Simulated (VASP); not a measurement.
# HPbNO4 (P1) in VASP: further runs

The runs below take HPbNO4 through single point, with PBE.

Everything below comes from runs of VASP 6.6.1. Logs are shortened: lines on timing, memory, paths and dates and some standing lists are left out, and cuts for length are marked.

## 1. The cell of the first run

The typed cell holds 7 atoms: a = 4.176 Å, b = 4.310 Å, c = 6.684 Å, α = 71.95°, β = 72.29°, γ = 62.23°.

## 2. Single point, PBE

The input, INCAR:

```
PREC = Accurate ; ENCUT = 520
EDIFF = 1E-6 ; ISMEAR = -1
SIGMA = 0.05 ; LREAL = F
LASPH = T ; NELM = 80
ALGO = Normal ; ISIF = 2
LWAVE = F ; LCHARG = T
GGA = PE ; LELF = T
LVHAR = T ; NBANDS = 31
```

The input, KPOINTS:

```
Automatic mesh
0
Gamma
  7 7 5
```

The input, POSCAR:

```
HPbNO4
1.0
    4.1758539149      0.0000000000      0.0000000000
    2.0081510006      3.8137506329      0.0000000000
    2.0331222706      1.2704158487      6.2391622197
H Pb N O
1 1 1 4
Direct
    0.8914500000      0.6820200000      0.6279600000
    0.1442600000      0.9287200000      0.8835200000
    0.2567000000      0.2886100000      0.3017100000
    0.8310800000      0.6505600000      0.7840500000
    0.3869400000      0.2238000000      0.1129500000
    0.3110400000      0.0357600000      0.4585600000
    0.0772600000      0.6063300000      0.3227500000
```

Potentials or basis: VASP PAW PBE potentials, release 64 (H, Pb_d, N, O).

Started as:

```sh
> cat potpaw_PBE.64/H/POTCAR potpaw_PBE.64/Pb_d/POTCAR potpaw_PBE.64/N/POTCAR potpaw_PBE.64/O/POTCAR > POTCAR
> mpirun -np 1 vasp_std > vasp.out
```

OUTCAR:

```text
PREC = Accurate
   ENCUT = 520
   EDIFF = 1E-6
   ISMEAR = -1
   LREAL = F
   LASPH = T
   NELM = 80
   ISIF = 2
   GGA = PE

 ion  position               nearest neighbor table
   1  0.891  0.682  0.628-   4 0.98
   2  0.144  0.929  0.884-   4 2.46   4 2.50   6 2.66   4 2.70   5 2.79   7 2.82   5 2.89   5 2.91

   3  0.257  0.289  0.302-   6 1.24   7 1.25   5 1.27
   4  0.831  0.651  0.784-   1 0.98   2 2.46   2 2.50   2 2.70
   5  0.387  0.224  0.113-   3 1.27   2 2.79   2 2.89   2 2.91
   6  0.311  0.036  0.459-   3 1.24   2 2.66
   7  0.077  0.606  0.323-   3 1.25   2 2.82

  LATTYP: Found a triclinic cell.
 ALAT       =     6.6839126116
 B/A-ratio  =     1.0080441743
 C/A-ratio  =     0.6247618958
 COS(alpha) =     0.0037062124
 COS(beta)  =     0.3041814561
 COS(gamma) =     0.7937730465

  Lattice vectors:

 A1 = (   2.0331222706,   1.2704158487,   6.2391622197)
 A2 = (   0.0249712700,  -2.5433347842,   6.2391622197)
 A3 = (   4.1758539149,   0.0000000000,   0.0000000000)

Analysis of symmetry for initial positions (statically):
=====================================================================
 Subroutine PRICEL returns:
 Original cell was already a primitive cell.

 Routine SETGRP: Setting up the symmetry group for a
 triclinic supercell.

 Subroutine GETGRP returns: Found  1 space group operations
 (whereof  1 operations were pure point group operations)
 out of a pool of  2 trial point group operations.

The static configuration has the point symmetry C_1 .

Analysis of symmetry for dynamics (positions and initial velocities):
=====================================================================
 Subroutine PRICEL returns:
 Original cell was already a primitive cell.

 Routine SETGRP: Setting up the symmetry group for a
 triclinic supercell.

 Subroutine GETGRP returns: Found  1 space group operations
 (whereof  1 operations were pure point group operations)
 out of a pool of  2 trial point group operations.

The dynamic configuration has the point symmetry C_1 .

 Subroutine INISYM returns: Found  1 space group operations
 (whereof  1 operations are pure point group operations),
 and found     1 'primitive' translations

----------------------------------------------------------------------------------------

                                     Primitive cell

[... 101 lines left out ...]
   LREAL  =      F    real-space projection
   EDIFFG = 0.1E-04   stopping-criterion for IOM
   NSW    =      0    number of steps for IOM
   IBRION =     -1    ionic relax: 0-MD 1-quasi-New 2-CG
   NFREE  =      0    steps in history (QN), initial steepest desc. (CG)
   ISIF   =      2    stress and relaxation
   ISYM   =      2    0-nonsym 1-usesym 2-fastsym
   POTIM  = 0.5000    time-step for ionic-motion
   TEBEG  =    0.0;   TEEND  =   0.0 temperature during run
   PSTRESS=    0.0 pullay stress
   NELECT =      44.0000    total number of electrons
   NUPDOWN=      -1.0000    fix difference up-down
   EMIN   =  10.00;   EMAX   =-10.00  energy-range for DOS
   EFERMI =   0.00;   METHOD = LEGACY
   ISMEAR =    -1;   SIGMA  =   0.05  broadening in eV -4-tet -1-fermi 0-gaus
   EFERMI_NEDOS =   21; number of points for ismear=-14 and -15
   IALGO  =     38    algorithm
   IMIX   =      4    mixing-type and parameters
     AMIX     =   0.40;   BMIX     =  1.00
     AMIX_MAG =   1.60;   BMIX_MAG =  1.00
  volume/ion in A,a.u.               =      14.19        95.79
  Fermi-wavevector in a.u.,A,eV,Ry     =   1.247818  2.358033 21.184934  1.557049
  Thomas-Fermi vector in A             =   2.381932
   LORBIT       =      0    0 simple, 1 ext, 2 COOP (PROOUT), +10 PAW based schemes
   GGA     = PE    functional components
   LHFCALC =     F    Hartree Fock is set to
   AEXX    =    0.0000 exact exchange contribution
   IVDW    =     0    specifies the selected vdW correction
   LEPSILON=     F    determine dielectric tensor
   LRPA    =     F    only Hartree local field effects (RPA)
 non-spin polarized calculation
  energy-cutoff  :      520.00
  volume of cell :       99.36
 maximum number of plane-waves:      2700
   NGX = 15   NGY = 17   NGZ = 25

 number of electron      44.0000000 magnetization

 Free energy of the ion-electron system (eV)
  ---------------------------------------------------
  ext. energy  EPLUGINS =         0.00000000
  ---------------------------------------------------
  free energy    TOTEN  =       -40.40508124 eV

  energy without entropy =      -40.40508124  energy(sigma->0) =      -40.40508124

 E-fermi :   2.1964     XC(G=0):  -8.7051

 val. band max:        1.1058875353   @ k =  -0.2857   0.2857   0.4000
 cond. band min:       3.9103935125   @ k =  -0.2857   0.4286   0.4000
 fundamental gap:      2.8045059772
 Fermi energy:         2.1964181931

 k-point     1 :       0.0000    0.0000    0.0000
  band No.  band energies     occupation
      1     -25.1366      2.00000
      2     -19.6493      2.00000
      3     -19.3147      2.00000
      4     -16.7015      2.00000
      5     -14.2254      2.00000
      6     -14.2056      2.00000
[... 805 lines left out ...]
     30      11.4126      0.00000
     31      12.5566      0.00000

 [... further k-points ...]

------------------------ aborting loop because EDIFF is reached ----------------------------------------

  FORCE on cell =-STRESS in cart. coord.  units (eV):
  Direction    XX          YY          ZZ          XY          YZ          ZX
  --------------------------------------------------------------------------------------
  -------------------------------------------------------------------------------------
  Total        0.3288202      2.1729621      2.4246261     -0.0785262     -0.0895091      0.0140235
  in kB        5.3020661     35.0379638     39.0959255     -1.2661978     -1.4432912      0.2261220
  external PRESSURE =      26.4786518 kB  Pullay stress =       0.0000000 kB

 VOLUME and BASIS-vectors are now :
 -----------------------------------------------------------------------------
  energy-cutoff  :      520.00
  volume of cell :       99.36
      direct lattice vectors                 reciprocal lattice vectors
     4.175853915  0.000000000  0.000000000     0.239471979 -0.126095264 -0.052359977
     2.008151001  3.813750633  0.000000000     0.000000000  0.262209068 -0.053390911
     2.033122271  1.270415849  6.239162220     0.000000000  0.000000000  0.160277929

 POSITION                                       TOTAL-FORCE (eV/Angst)
 -----------------------------------------------------------------------------------
      6.36888      3.39882      3.91794        -0.002397     -0.034486     -0.410174
      4.26372      4.66434      5.51242         0.005543      0.054518      0.027589
      2.26493      1.48398      1.88242         0.004284     -0.073699     -0.153620
      6.37096      3.47714      4.89182        -0.004830      0.004987      0.344395
      2.29487      0.99701      0.70471         0.021486     -0.329174     -0.728425
      2.30298      0.71894      2.86103         0.031116     -0.616238      0.790635
      2.19642      2.72242      2.01369        -0.055202      0.994092      0.129598
 -----------------------------------------------------------------------------------
    total drift:                               -0.000656     -0.000310     -0.000128

  FREE ENERGIE OF THE ION-ELECTRON SYSTEM (eV)
  ---------------------------------------------------
  free  energy   TOTEN  =       -40.4050812421 eV

  energy  without entropy=      -40.4050812420  energy(sigma->0) =      -40.40508124
```

stdout:

```text
POSCAR found type information on POSCAR H PbN O
 POSCAR found :  4 types and       7 ions
 scaLAPACK will be used
 LDA part: xc-table for (Slater+PW92), standard interpolation
 POSCAR, INCAR and KPOINTS ok, starting setup
 FFT: planning ... GRIDC
 FFT: planning ... GRID_SOFT
 FFT: planning ... GRID
 WAVECAR not read
 entering main loop
```

Wall time 3.1 min (1 thread of Intel Xeon 6975P-C (Granite Rapids), shared host); peak memory 0.47 GiB.

What came out:

```yaml
Free_energy: -40.4051 eV
Pressure: 2.6 GPa
Largest_force: 1.004 eV/Å
Band_gap_on_the_k_mesh: 2.80 eV (least direct gap 2.83 eV)
```

Forces on the atoms (eV/Å):
```
H   -0.002 -0.034 -0.410
Pb   0.006  0.055  0.028
N    0.004 -0.074 -0.154
O   -0.005  0.005  0.344
O    0.021 -0.329 -0.728
O    0.031 -0.616  0.791
O   -0.055  0.994  0.130
```

Levels at points of the mesh, in eV from the valence-band top:
```tsv
k point	band 20	band 21	band 22	band 23	band 24	band 25
(0.00, 0.00, 0.00)	-1.64	-1.44	-0.79	3.58	4.34	5.52
```

Caveat: the standard files for N, O and F lose accuracy on very short bonds; spin-orbit coupling is left out, which moves the levels of the heavy elements; forces of over 1 eV/Å act on the atoms, so gaps and moduli don't describe the material at rest. A k mesh can miss the band edges.

## 3. Single point, PBE

This run uses another cell than the first one, of 14.48 Å³/atom.

The input, INCAR:

```
SYSTEM = HPbNO4
PREC = Accurate
ENCUT = 520
EDIFF = 1E-6
ISMEAR = -1
SIGMA = 0.05
LREAL = .False.
LASPH = .True.
NELM = 120
ALGO = Normal
ISIF = 2
LWAVE = .False.
LCHARG = .False.
GGA = PE
NBANDS = 31
GGA_COMPAT = .False.
```

The input, KPOINTS:

```
regular mesh
0
Gamma
  3 3 2
  0 0 0
```

The input, POSCAR:

```
HPbNO4
1.0
    4.2040700000      0.0000000000      0.0000000000
    2.0217200000      3.8395200000      0.0000000000
    2.0468600000      1.2790000000      6.2813200000
H Pb N O
1 1 1 4
Direct
    0.8881462883      0.6647307441      0.6325480950
    0.1454950852      0.9281376946      0.8833109920
    0.2548166205      0.2913563467      0.2999331351
    0.8245622888      0.6578441800      0.7845669382
    0.3828699738      0.2258305078      0.1151675126
    0.3111094579      0.0356029286      0.4564322467
    0.0736402489      0.6033978246      0.3261164851
```

Potentials or basis: VASP PAW PBE potentials, release 64 (H, Pb_d, N, O).

Started as:

```sh
> cat potpaw_PBE.64/H/POTCAR potpaw_PBE.64/Pb_d/POTCAR potpaw_PBE.64/N/POTCAR potpaw_PBE.64/O/POTCAR > POTCAR
> mpirun -np 1 vasp_std > vasp.out
```

OUTCAR:

```text
SYSTEM = HPbNO4
   PREC = Accurate
   ENCUT = 520
   EDIFF = 1E-6
   ISMEAR = -1
   LREAL = .False.
   LASPH = .True.
   NELM = 120
   ISIF = 2
   GGA = PE

 ion  position               nearest neighbor table
   1  0.888  0.665  0.633-   4 0.97
   2  0.145  0.928  0.883-   4 2.48   4 2.49   6 2.68   4 2.75   5 2.81   7 2.86   5 2.91   5 2.95

   3  0.255  0.291  0.300-   7 1.24   6 1.26   5 1.26
[... 539 lines left out ...]
  -------------------------------------------------------------------------------------
  Total       -0.0713613      1.7595380      2.3904944     -0.1221864      0.1928166     -0.0647245
  in kB       -1.1276535     27.8042669     37.7746565     -1.9307925      3.0468926     -1.0227789
  external PRESSURE =      21.4837566 kB  Pullay stress =       0.0000000 kB

 VOLUME and BASIS-vectors are now :
 -----------------------------------------------------------------------------
  energy-cutoff  :      520.00
  volume of cell :      101.39
      direct lattice vectors                 reciprocal lattice vectors
     4.204070000  0.000000000  0.000000000     0.237864736 -0.125248962 -0.052008557
     2.021720000  3.839520000  0.000000000     0.000000000  0.260449223 -0.053032572
     2.046860000  1.279000000  6.281320000     0.000000000  0.000000000  0.159202206

 POSITION                                       TOTAL-FORCE (eV/Angst)
 -----------------------------------------------------------------------------------
      6.37247      3.36128      3.97324         0.040442      0.038843     -0.788989
      4.29612      4.69336      5.54836        -0.029050      0.021339     -0.084822
      2.27423      1.50228      1.88398        -0.059294     -0.490124      1.135066
      6.40239      3.52927      4.92812        -0.002682     -0.033949      0.770111
      2.30191      1.01438      0.72340         0.045046     -0.311551     -1.432950
      2.31416      0.72047      2.86700         0.040318     -0.329637      0.530997
      2.19700      2.73386      2.04844        -0.034781      1.105079     -0.129413
 -----------------------------------------------------------------------------------
    total drift:                               -0.000475      0.000089     -0.000525

  FREE ENERGIE OF THE ION-ELECTRON SYSTEM (eV)
  ---------------------------------------------------
  free  energy   TOTEN  =       -40.3814946868 eV

  energy  without entropy=      -40.3814946868  energy(sigma->0) =      -40.38149469
```

It took 29 s on 1 thread of Intel Xeon 8481C, shared host; peak memory 0.23 GiB.

Results:

| Item | Value |
| --- | --- |
| Free energy | -40.3815 eV |
| Pressure | 2.1 GPa |
| Largest force | 1.467 eV/Å |
| Band gap on the k mesh | 3.01 eV |

Forces in eV/Å, atoms in the order of the input:
```
H    0.040  0.039 -0.789
Pb  -0.029  0.021 -0.085
N   -0.059 -0.490  1.135
O   -0.003 -0.034  0.770
O    0.045 -0.312 -1.433
O    0.040 -0.330  0.531
O   -0.035  1.105 -0.129
```

Levels at points of the mesh, in eV from the valence-band top:
| k point | band 20 | band 21 | band 22 | band 23 | band 24 | band 25 |
| --- | --- | --- | --- | --- | --- | --- |
| (0.00, 0.00, 0.00) | -1.59 | -1.32 | -0.58 | 3.75 | 4.33 | 5.42 |
| (0.00, 0.00, 0.50) | -1.49 | -1.31 | -0.76 | 3.64 | 3.79 | 5.42 |

Caveat: the k points lie up to 0.57 Å⁻¹ apart; the standard files for N, O and F lose accuracy on very short bonds; spin-orbit coupling is left out, which moves the levels of the heavy elements; forces of over 1 eV/Å act on the atoms, so gaps and moduli don't describe the material at rest. A k mesh can miss the band edges.
